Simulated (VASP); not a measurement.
# Pb (Fm-3m) in VASP: single point with LDA

Aim: the single point of Pb with LDA.

All numbers are computed with VASP 6.6.1; they aren't measurements. Logs are shortened: lines on timing, memory, paths and dates and some standing lists are left out, and cuts for length are marked.

## (1) The cell of the first run

Symmetry: Fm-3m, No. 225, cubic system. Conventional cell: a = 4.881 Å, b = 4.881 Å, c = 4.881 Å, α = 90.00°, β = 90.00°, γ = 90.00°. Within 4.5 Å of Pb (site symmetry m-3m) lie 12 Pb at 3.45 Å.

## (2) Single point, LDA

Contents of INCAR:

```
ALGO = Normal ; EDIFF = 1E-6
ENCUT = 500 ; GGA = CA
GGA_COMPAT = F ; ISIF = 2
ISMEAR = 0 ; LASPH = T
LCHARG = F ; LREAL = F
LWAVE = F ; NBANDS = 13
NELM = 120 ; PREC = Accurate
SIGMA = 0.1
```

Contents of KPOINTS:

```
k-points
0
Gamma
  14 14 14
```

Contents of POSCAR:

```
Pb
1.0
    0.0000000000      2.4403993631      2.4403993631
    2.4403993631      0.0000000000      2.4403993631
    2.4403993631      2.4403993631      0.0000000000
Pb
1
Direct
    0.0000000000      0.0000000000      0.0000000000
```

Potentials or basis: VASP PAW LDA potentials, release 64 (Pb_d).

The run is started by

```sh
$ cat potpaw_LDA.64/Pb_d/POTCAR > POTCAR
$ mpirun -np 1 vasp_std > vasp.out
```

OUTCAR:

```text
EDIFF = 1E-6
   ENCUT = 500
   GGA = CA
   ISIF = 2
   ISMEAR = 0
   LASPH = T
   LREAL = F
   NELM = 120
   PREC = Accurate

 ion  position               nearest neighbor table
   1  0.000  0.000  0.000-

  LATTYP: Found a face centered cubic cell.
 ALAT       =     4.8807987262

  Lattice vectors:

 A1 = (   0.0000000000,   2.4403993631,   2.4403993631)
 A2 = (   2.4403993631,   0.0000000000,   2.4403993631)
 A3 = (   2.4403993631,   2.4403993631,   0.0000000000)

Analysis of symmetry for initial positions (statically):
=====================================================================
 Subroutine PRICEL returns:
 Original cell was already a primitive cell.

 Routine SETGRP: Setting up the symmetry group for a
 face centered cubic supercell.

 Subroutine GETGRP returns: Found 48 space group operations
 (whereof 48 operations were pure point group operations)
 out of a pool of 48 trial point group operations.

The static configuration has the point symmetry O_h .

Analysis of symmetry for dynamics (positions and initial velocities):
=====================================================================
 Subroutine PRICEL returns:
 Original cell was already a primitive cell.

 Routine SETGRP: Setting up the symmetry group for a
 face centered cubic supercell.

 Subroutine GETGRP returns: Found 48 space group operations
 (whereof 48 operations were pure point group operations)
 out of a pool of 48 trial point group operations.

The dynamic configuration has the point symmetry O_h .

 Subroutine INISYM returns: Found 48 space group operations
 (whereof 48 operations are pure point group operations),
 and found     1 'primitive' translations

----------------------------------------------------------------------------------------

                                     Primitive cell

  volume of cell :      29.0678

  direct lattice vectors                    reciprocal lattice vectors
     0.000000000  2.440399363  2.440399363    -0.204884499  0.204884499  0.204884499
     2.440399363  0.000000000  2.440399363     0.204884499 -0.204884499  0.204884499
     2.440399363  2.440399363  0.000000000     0.204884499  0.204884499 -0.204884499

  length of vectors
     3.451245877  3.451245877  3.451245877     0.354870361  0.354870361  0.354870361

  position of ions in fractional coordinates (direct lattice)
     0.000000000  0.000000000  0.000000000

  ion indices of the primitive-cell ions
   primitive index   ion index
                 1           1

----------------------------------------------------------------------------------------

 KPOINTS: k-points

Automatic generation of k-mesh.
 Grid dimensions read from file:
 generate k-points for:   14   14   14

 Generating k-lattice:

  Cartesian coordinates                     Fractional coordinates (reciprocal lattice)
    -0.014634607  0.014634607  0.014634607     0.071428571  0.000000000  0.000000000
     0.014634607 -0.014634607  0.014634607     0.000000000  0.071428571  0.000000000
     0.014634607  0.014634607 -0.014634607     0.000000000  0.000000000  0.071428571

  Length of vectors
     0.025347883  0.025347883  0.025347883

  Shift w.r.t. Gamma in fractional coordinates (k-lattice)
     0.000000000  0.000000000  0.000000000

 Subroutine IBZKPT returns following result:
 ===========================================

 Found    104 irreducible k-points:

 Following reciprocal coordinates:
            Coordinates               Weight
  0.000000  0.000000  0.000000      1.000000
  0.071429  0.000000  0.000000      8.000000
  0.142857  0.000000  0.000000      8.000000
  0.214286  0.000000  0.000000      8.000000
  0.285714  0.000000  0.000000      8.000000
  0.357143  0.000000  0.000000      8.000000
[... 16 lines left out ...]
  0.214286  0.142857  0.000000     24.000000
  0.285714  0.142857  0.000000     24.000000
 [... further k-points ...]
   k-points           NKPTS =    104   k-points in BZ     NKDIM =    104   number of bands    NBANDS=     13
   number of dos      NEDOS =    301   number of ions     NIONS =      1
   total plane-waves  NPLWV =  21952
   dimension x,y,z NGX =    28 NGY =   28 NGZ =   28
   dimension x,y,z NGXF=    56 NGYF=   56 NGZF=   56
   ions per type =               1
   NGX,Y,Z   is equivalent  to a cutoff of  13.49, 13.49, 13.49 a.u.
   NGXF,Y,Z  is equivalent  to a cutoff of  26.98, 26.98, 26.98 a.u.
 SYSTEM =  unknown system
   PREC   = accura    normal or accurate (medium, high low for compatibility)
   ISTART =      0    job   : 0-new  1-cont  2-samecut
   ICHARG =      2    charge: 1-file 2-atom 10-const
   ISPIN  =      1    spin polarized calculation?
   LNONCOLLINEAR =      F non collinear calculations
   LSORBIT =      F    spin-orbit coupling
   LASPH  =      T    aspherical Exc in radial PAW
   ENCUT  =  500.0 eV  36.75 Ry    6.06 a.u.   6.29  6.29  6.29*2*pi/ulx,y,z
   NELM   =    120;   NELMIN=  2; NELMDL= -5     # of ELM steps
   EDIFF  = 0.1E-05   stopping-criterion for ELM
   LREAL  =      F    real-space projection
   EDIFFG = 0.1E-04   stopping-criterion for IOM
   NSW    =      0    number of steps for IOM
   IBRION =     -1    ionic relax: 0-MD 1-quasi-New 2-CG
   NFREE  =      0    steps in history (QN), initial steepest desc. (CG)
   ISIF   =      2    stress and relaxation
   ISYM   =      2    0-nonsym 1-usesym 2-fastsym
   POTIM  = 0.5000    time-step for ionic-motion
   TEBEG  =    0.0;   TEEND  =   0.0 temperature during run
   PSTRESS=    0.0 pullay stress
   NELECT =      14.0000    total number of electrons
   NUPDOWN=      -1.0000    fix difference up-down
   EMIN   =  10.00;   EMAX   =-10.00  energy-range for DOS
   EFERMI =   0.00;   METHOD = LEGACY
   ISMEAR =     0;   SIGMA  =   0.10  broadening in eV -4-tet -1-fermi 0-gaus
   EFERMI_NEDOS =   21; number of points for ismear=-14 and -15
   IALGO  =     38    algorithm
   IMIX   =      4    mixing-type and parameters
     AMIX     =   0.40;   BMIX     =  1.00
     AMIX_MAG =   1.60;   BMIX_MAG =  1.00
  volume/ion in A,a.u.               =      29.07       196.16
  Fermi-wavevector in a.u.,A,eV,Ry     =   1.283256  2.425002 22.405336  1.646746
  Thomas-Fermi vector in A             =   2.415519
   LORBIT       =      0    0 simple, 1 ext, 2 COOP (PROOUT), +10 PAW based schemes
   GGA     = CA    functional components
   LHFCALC =     F    Hartree Fock is set to
   AEXX    =    0.0000 exact exchange contribution
   IVDW    =     0    specifies the selected vdW correction
   LEPSILON=     F    determine dielectric tensor
   LRPA    =     F    only Hartree local field effects (RPA)
 non-spin polarized calculation
 Gauss-broadening in eV      SIGMA  =   0.10
  energy-cutoff  :      500.00
  volume of cell :       29.07
 maximum number of plane-waves:       754
 NGX is ok and might be reduce to    28

 number of electron      13.9999999 magnetization

 Free energy of the ion-electron system (eV)
  ---------------------------------------------------
  ext. energy  EPLUGINS =         0.00000000
  ---------------------------------------------------
  free energy    TOTEN  =        -4.25776983 eV

  energy without entropy =       -4.25577134  energy(sigma->0) =       -4.25677058

 E-fermi :   7.5459     XC(G=0): -10.6585

 val. band max:        7.5242739819   @ k =  -0.2857   0.2857   0.0714
 cond. band min:       7.5928068408   @ k =   0.3571   0.2143   0.0000
 fundamental gap:      0.0685328589
 Fermi energy:         7.5458699128

 k-point     1 :       0.0000    0.0000    0.0000
  band No.  band energies     occupation
      1      -9.5478      2.00000
      2      -9.5478      2.00000
      3      -9.5478      2.00000
      4      -9.3854      2.00000
      5      -9.3854      2.00000
      6      -4.5659      2.00000
      7      15.1806      0.00000
      8      15.1806      0.00000
      9      15.1806      0.00000
     10      17.3423      0.00000
     11      19.5052      0.00000
     12      20.3263      0.00000
     13      20.3263      0.00000

 k-point     2 :       0.0714    0.0000    0.0000
  band No.  band energies     occupation
      1      -9.5482      2.00000
      2      -9.5393      2.00000
      3      -9.5393      2.00000
      4      -9.3861      2.00000
      5      -9.3861      2.00000
      6      -4.4634      2.00000
      7      13.9658      0.00000
      8      15.0530      0.00000
      9      15.0530      0.00000
     10      17.1478      0.00000
     11      19.9586      0.00000
     12      20.5510      0.00000
     13      20.5510      0.00000

 k-point     3 :       0.1429    0.0000    0.0000
  band No.  band energies     occupation
      1      -9.5504      2.00000
      2      -9.5200      2.00000
      3      -9.5200      2.00000
      4      -9.3833      2.00000
      5      -9.3833      2.00000
      6      -4.1550      2.00000
      7      11.7297      0.00000
      8      14.7271      0.00000
      9      14.7271      0.00000
     10      16.9287      0.00000
     11      20.5165      0.00000
     12      21.0784      0.00000
     13      21.0868      0.00000
[... 305 lines left out ...]
 k-point    23 :       0.2143    0.1429    0.0000
  band No.  band energies     occupation
      1      -9.5950      2.00000
      2      -9.4666      2.00000
      3      -9.4584      2.00000
      4      -9.4316      2.00000
      5      -9.3411      2.00000
      6      -3.6420      2.00000
      7      10.9586      0.00000
      8      12.8010      0.00000
      9      13.1770      0.00000
     10      16.2941      0.00000
     11      17.3131      0.00000
     12      22.1019      0.00000
     13      22.8729      0.00000

 k-point    24 :       0.2857    0.1429    0.0000
  band No.  band energies     occupation
      1      -9.5964      2.00000
      2      -9.4817      2.00000
      3      -9.4491      2.00000
      4      -9.4022      2.00000
      5      -9.3067      2.00000
      6      -3.0642      2.00000
      7       8.8325      0.00000
      8      12.3644      0.00000
      9      12.6830      0.00000
     10      16.0991      0.00000
     11      17.7588      0.00000
     12      21.7180      0.00000
     13      22.1599      0.00000

 [... further k-points ...]

------------------------ aborting loop because EDIFF is reached ----------------------------------------

  FORCE on cell =-STRESS in cart. coord.  units (eV):
  Direction    XX          YY          ZZ          XY          YZ          ZX
  --------------------------------------------------------------------------------------
  -------------------------------------------------------------------------------------
  Total        0.0179415      0.0179415      0.0179415     -0.0000000      0.0000000     -0.0000000
  in kB        0.9889101      0.9889101      0.9889101     -0.0000000      0.0000000     -0.0000000
  external PRESSURE =       0.9889101 kB  Pullay stress =       0.0000000 kB

 VOLUME and BASIS-vectors are now :
 -----------------------------------------------------------------------------
  energy-cutoff  :      500.00
  volume of cell :       29.07
      direct lattice vectors                 reciprocal lattice vectors
     0.000000000  2.440399363  2.440399363    -0.204884499  0.204884499  0.204884499
     2.440399363  0.000000000  2.440399363     0.204884499 -0.204884499  0.204884499
     2.440399363  2.440399363  0.000000000     0.204884499  0.204884499 -0.204884499

 POSITION                                       TOTAL-FORCE (eV/Angst)
 -----------------------------------------------------------------------------------
      0.00000      0.00000      0.00000         0.000000     -0.000000      0.000000
 -----------------------------------------------------------------------------------
    total drift:                               -0.000000     -0.000000     -0.000000

  FREE ENERGIE OF THE ION-ELECTRON SYSTEM (eV)
  ---------------------------------------------------
  free  energy   TOTEN  =        -4.2577698324 eV

  energy  without entropy=       -4.2557713359  energy(sigma->0) =       -4.25677058
```

Wall time 28 s (1 thread of Intel Xeon 8481C, shared host); peak memory 0.16 GiB.

What came out:

```yaml
Free_energy: -4.2578 eV
Pressure: 0.1 GPa
Band_gap_on_the_k_mesh: zero (bands 7 and 8 overlap by 9.32 eV)
```

Caveat: spin-orbit coupling is left out, which moves the levels of the heavy elements.

The gap in the log of VASP goes by the Fermi energy; the results here count the filled bands.